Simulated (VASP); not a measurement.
Runs of VASP 6.6.1 on CrO2. It takes space group P-3m1 (No. 164, trigonal). Conventional cell: a = 2.894 Å, b = 2.894 Å, c = 5.343 Å, α = 90.00°, β = 90.00°, γ = 120.00°. Cr (site symmetry -3m) has 6 O at 1.92 Å within 2.5 Å. O (site symmetry 3m) has 3 Cr at 1.92 Å and 3 O at 2.53 Å within 2.6 Å. 

```tsv
spin	fixed moment (μB)	pressure (GPa)	moment (μB)	largest force (eV/Å)
collinear, ferromagnetic start	-	(a)	2.00	0.06
collinear, ferromagnetic start	1.0	-0.8	1.00	0.15
collinear	1.5	-1.3	1.50	0.05
collinear, ferromagnetic start	3.0	(b)	3.00	0.34
```

Alike in all rows: task single point; level PBE; potentials or basis VASP PAW PBE potentials, release 64 (Cr_pv, O); cell as given; k mesh 18 × 18 × 8; cutoff (eV) 600; smearing gaussian 0.1 eV.

Problem. Fill in the values left out.

Solution. (a) 0.4; (b) 8.4.

Caveats: a cell with one magnetic atom can't hold antiferromagnetic order, which such compounds often take; the total moment is fixed, so each spin has its own Fermi level and the state may be an excited one (at least some runs); an empty level that is flat over the whole mesh can mark a ghost state of the potentials, or a narrow d or f band (at least some runs); the stress differs along the axes, from 2 to 12 GPa (at least some runs).

Time and hardware: 4 timed runs behind this (PBE single point; inputs of 3 atoms) took 5.1 to 21 min of wall time each, on one MPI rank of AMD EPYC 9R45 (Zen 5) or virtual AMD Turin. Launch command: `mpirun -np 1 vasp_std > vasp.out`. The machines were shared with other jobs, which can slow a run.
